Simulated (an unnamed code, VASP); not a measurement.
**PbS in VASP and in the unnamed code**

The input POSCAR:

```
PbS
1.0
    2.0799530000     -5.9912970000      0.0000000000
    2.0799530000      5.9912970000      0.0000000000
    0.0000000000      0.0000000000      4.2793210000
Pb S
2 2
Direct
    0.8694370000      0.1305630000      0.7500000000
    0.1305630000      0.8694370000      0.2500000000
    0.6452030000      0.3547970000      0.7500000000
    0.3547970000      0.6452030000      0.2500000000
```

INCAR.step1

```
SYSTEM = PbS
PREC = Accurate
ENCUT = 520
ISMEAR = 0
SIGMA = 0.01
LREAL = .False.
LASPH = .True.
NELM = 100
NBANDS = 28
GGA = PE
ALGO = Normal
EDIFF = 1E-4
LWAVE = .True.
LCHARG = .False.
```

Contents of INCAR.step2:

```
SYSTEM = PbS
PREC = Accurate
ENCUT = 520
EDIFF = 1E-6
ISMEAR = 0
SIGMA = 0.01
LREAL = .False.
LASPH = .True.
NELM = 100
ALGO = Normal
ISIF = 2
LWAVE = .False.
LCHARG = .False.
METAGGA = R2SCAN
LMIXTAU = .True.
NBANDS = 28
ISTART = 1
```

The input KPOINTS:

```
Automatic mesh
0
Gamma
  6 6 6
  0 0 0
```

Input for the unnamed code:

```yaml
crystal:
  lattice:
    - [2.079953, -5.991297, 0.0]
    - [2.079953, 5.991297, 0.0]
    - [0.0, 0.0, 4.279321]
  atoms:
    - { symbol: Pb, position: [0.869437, 0.130563, 0.75] }
    - { symbol: Pb, position: [0.130563, 0.869437, 0.25] }
    - { symbol: S, position: [0.645203, 0.354797, 0.75] }
    - { symbol: S, position: [0.354797, 0.645203, 0.25] }
basis:
  ecutwfc: 557.833418042754
kpoints:
  mp_grid:
    grid: [6, 6, 6]
hamiltonian:
  xc: r2scan
scf:
  occupations:
    method: fixed
output:
  stress: true
```

Alike in both runs: task single point; functional r2SCAN; k mesh 6 × 6 × 6; no spin polarisation.

```csv
,VASP,unnamed code
version,VASP 6.6.1,unnamed code
potentials or method,"VASP PAW PBE potentials, release 64 (Pb_d, S), cutoff 520 eV","plane waves, PAW"
occupations,"gaussian, width 0.01 eV",fixed
valence electrons in the cell,40,40
```

VASP gave:

| Item | Value |
| --- | --- |
| pressure (GPa) | -0.1 |
| traceless stress, the component that is largest in VASP (GPa) | -0.07 |

Task: Estimate the unnamed code's values.

Result: Pressure (GPa): -0.1; traceless stress, the component that is largest in VASP (GPa): -0.06.

VASP's potentials were made for PBE, not for r2SCAN.

Neither program's run includes spin-orbit coupling.
